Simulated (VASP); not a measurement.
Hf, 2 atoms in the cell. The structure is hexagonal, space group P6_3/mmc (No. 194). Conventional cell: a = 3.171 Å, b = 3.171 Å, c = 5.016 Å, α = 90.00°, β = 90.00°, γ = 120.00°. Within 4.1 Å of Hf (site symmetry -6m2) lie 12 Hf at 3.11 to 3.17 Å. 

```yaml
Program: VASP 6.6.1
Task: single point
Functional: PBE
Dispersion: D3(BJ)
Potentials_or_basis: VASP PAW PBE potentials, release 64 (Hf_pv)
Cutoff: 500 eV
k_mesh: 15 × 15 × 8
Occupations: gaussian, width 0.1 eV
Spin: no spin polarisation
Dipole_correction: no
Further_INCAR_settings: ALGO = Normal; EDIFF = 1e-06; NBANDS = 17
```

Potentials or basis: VASP PAW PBE potentials, release 64 (Hf_pv).

Command:

```bash
$ cat potpaw_PBE.64/Hf_pv/POTCAR > POTCAR
$ mpirun -np 1 vasp_std > vasp.out
```

Hardware: 1 thread of Intel(R) Xeon(R) Processor (Emerald Rapids), on a shared host.

Problem. How long does it take, and how much memory?

Solution. It took 84 s on 1 thread of Intel(R) Xeon(R) Processor (Emerald Rapids), with other jobs on the host, peak memory 0.23 GiB. Counts: scf iterations 12, k points 135.
